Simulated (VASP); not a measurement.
Input of a VASP 6.6.1 run:

File POSCAR:

```
Zn
1.0
    2.6726964001      0.0000000000      0.0000000000
   -1.3363482000      2.3146229791      0.0000000000
    0.0000000000      0.0000000000      4.5662592738
Zn
2
Direct
    0.3333333333      0.6666666667      0.2500000000
    0.6666666667      0.3333333333      0.7500000000
```

File INCAR.step1:

```
ALGO     = Normal         # electronic algorithm
EDIFF    = 1E-4           # SCF threshold, eV
ENCUT    = 520            # plane-wave cutoff, eV
GGA      = PE             # functional
ISMEAR   = 0              # smearing method
LASPH    = True           # aspherical terms in the spheres
LCHARG   = False          # write CHGCAR
LREAL    = False          # projectors in reciprocal space
LWAVE    = True           # write WAVECAR
NBANDS   = 19             # bands
NELM     = 80             # most SCF steps
PREC     = Accurate       # precision mode
SIGMA    = 0.05           # smearing width, eV
```

File INCAR.step2:

```
ALGO     = Normal         # electronic algorithm
EDIFF    = 1E-7           # SCF threshold, eV
ENCUT    = 520            # plane-wave cutoff, eV
ISIF     = 2              # what is computed and relaxed
ISMEAR   = 0              # smearing method
ISTART   = 1            
LASPH    = True           # aspherical terms in the spheres
LCHARG   = True           # write CHGCAR
LELF     = True           # ELF
LMIXTAU  = True         
LREAL    = False          # projectors in reciprocal space
LVHAR    = True         
LWAVE    = False          # write WAVECAR
METAGGA  = R2SCAN         # meta-GGA
NBANDS   = 19             # bands
NELM     = 80             # most SCF steps
PREC     = Accurate       # precision mode
SIGMA    = 0.05           # smearing width, eV
```

File KPOINTS:

```
k-points
0
Gamma
  11 11 5
```

Potentials or basis: VASP PAW PBE potentials, release 64 (Zn).

The run is started by

```sh
$ cat potpaw_PBE.64/Zn/POTCAR > POTCAR
$ cp INCAR.step1 INCAR
$ mpirun -np 1 vasp_std > vasp.out
$ cp INCAR.step2 INCAR
$ mpirun -np 1 vasp_std > vasp.out
```

(1) Predict the pressure.

(2) Estimate the band gap on the k mesh.

Answers

(1) 0.4 GPa.

(2) zero (bands 12 and 13 overlap by 3.30 eV).

Caveat: the PAW data sets were made with another functional, which shifts forces and pressure a little.

The r2SCAN single point behind this (2 atoms in its input) took 1.7 min on one MPI rank of Intel Xeon Platinum 8488C (Sapphire Rapids). The host was shared, so the time is rough.
